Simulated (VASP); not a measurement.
Wanted: the native input for a VASP 6.6.1 run.

```
Task                   : single point
Functional             : revPBE
Potentials or basis    : VASP PAW PBE potentials, release 64 (Cr_pv)
Cutoff                 : 520 eV
k mesh                 : 16 × 16 × 8
Occupations            : fermi-dirac, width 0.1 eV
Spin                   : no spin polarisation
Dipole correction      : no
Further INCAR settings : ALGO = Normal; EDIFF = 1e-07; NBANDS = 19
```

The structure of Cr lies in POSCAR:

```
Cr
1.0
    2.5983639320      0.0000000000      0.0000000000
   -1.2991819660      2.2502491734      0.0000000000
    0.0000000000      0.0000000000      4.6409404521
Cr
2
Direct
    0.3333333333      0.6666666667      0.2500000000
    0.6666666667      0.3333333333      0.7500000000
```

This cell differs from its parent crystal: volume scaled by 1.12.

The input as run:

INCAR

```
SYSTEM = Cr
ALGO = Normal
EDIFF = 1E-7
ENCUT = 520
GGA = RE
ISIF = 2
ISMEAR = -1
LASPH = .True.
LCHARG = .True.
LELF = .True.
LREAL = .False.
LVHAR = .True.
LWAVE = .False.
NBANDS = 19
NELM = 60
PREC = Accurate
SIGMA = 0.1
```

KPOINTS

```
k-points
0
Gamma
  16 16 8
  0 0 0
```

Potentials or basis: VASP PAW PBE potentials, release 64 (Cr_pv).

The run is started by

```console
$ cat potpaw_PBE.64/Cr_pv/POTCAR > POTCAR
$ mpirun -np 1 vasp_std > vasp.out
```

Results of the run:

```json
{
 "Pressure": "-20.2 GPa",
 "Band gap on the k mesh": "zero (band 12 reaches 9.60 eV, above the bottom of band 13 at 8.54 eV)"
}
```

Caveat: the PAW data sets were made with another functional, which shifts forces and pressure a little; the run has no spin polarisation.

It took 40 s on 1 thread of Intel(R) Xeon(R) Platinum 8488C (Sapphire Rapids), on a shared host, peak memory 0.18 GiB.
